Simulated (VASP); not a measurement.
Ta, 2 atoms in the cell. It takes space group Fd-3m (No. 227, cubic). The conventional cell has a = 4.465 Å, b = 4.465 Å, c = 4.465 Å, α = 90.00°, β = 90.00°, γ = 90.00°. Within 2.6 Å of Ta (site symmetry -43m) lie 4 Ta at 1.93 Å. This isn't the form of Ta at room conditions, which is bcc.

| Quantity | Value |
| --- | --- |
| Program | VASP 6.6.1 |
| Task | single point |
| Functional | PBEsol |
| Potentials or basis | VASP PAW PBE potentials, release 64 (Ta_pv) |
| Cutoff | 500 eV |
| k mesh | 15 × 15 × 15 |
| Occupations | fermi-dirac, width 0.1 eV |
| Spin | no spin polarisation |
| Dipole correction | no |
| Further INCAR settings | ALGO = Normal; EDIFF = 1e-06; NBANDS = 18 |

Potentials or basis: VASP PAW PBE potentials, release 64 (Ta_pv).

Launch:

```bash
$ cat potpaw_PBE.64/Ta_pv/POTCAR > POTCAR
$ mpirun -np 1 vasp_std > vasp.out
```

Hardware: 1 thread of Intel Xeon 8481C (shared host).

Question: Estimate the wall time of this run.

Answer: Run time: 23 s on 1 thread of Intel Xeon 8481C, with other jobs on the host, peak memory 0.17 GiB. Counts: scf iterations 12, k points 120.
